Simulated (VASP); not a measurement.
Here is a VASP 6.6.1 calculation.

File INCAR:

```
  PREC = Accurate
  ENCUT = 600
  EDIFF = 1E-6
  ISMEAR = -1
  SIGMA = 0.08
  LREAL = F
  LASPH = T
  NELM = 100
  ALGO = Normal
  ISIF = 3
  LWAVE = F
  LCHARG = F
  GGA = CA
  IBRION = 2
  NSW = 32
  EDIFFG = -0.005
  PSTRESS = 1700.0
```

The input KPOINTS:

```
Automatic mesh
0
Gamma
  13 13 13
```

Contents of POSCAR:

```
La
1.0
    0.0000000000      2.6402029641      2.6402029641
    2.6402029641      0.0000000000      2.6402029641
    2.6402029641      2.6402029641      0.0000000000
La
2
Direct
   -0.1250000000     -0.1250000000     -0.1250000000
    0.1250000000      0.1250000000      0.1250000000
```

Potentials or basis: VASP PAW LDA potentials, release 64 (La).

Command:

```bash
$ cat potpaw_LDA.64/La/POTCAR > POTCAR
$ mpirun -np 1 vasp_std > vasp.out
```

**Question.** Predict the space group after relaxing (to 0.1 Å).

**Answer.** Fd-3m (No. 227).

**Question.** Estimate the relaxed volume.

**Answer.** 18.40 Å³/atom.

The path:
```tsv
step	energy change (eV)	largest force (eV/Å)	pressure (GPa)	volume (Å³)
1	0.0000	0.0000	169.85	36.81
2	0.0971	0.0000	171.36	36.72
3	0.0096	0.0000	169.99	36.80
```

Caveat: the cell is relaxed towards a set pressure, so the run minimises the enthalpy, not the energy.

Timing: the LDA cell relaxation behind this (2 atoms in its input) took 2.5 min (wall time) on one MPI rank of AMD EPYC 7R13 (Zen 3). The host was shared, so the time is rough.
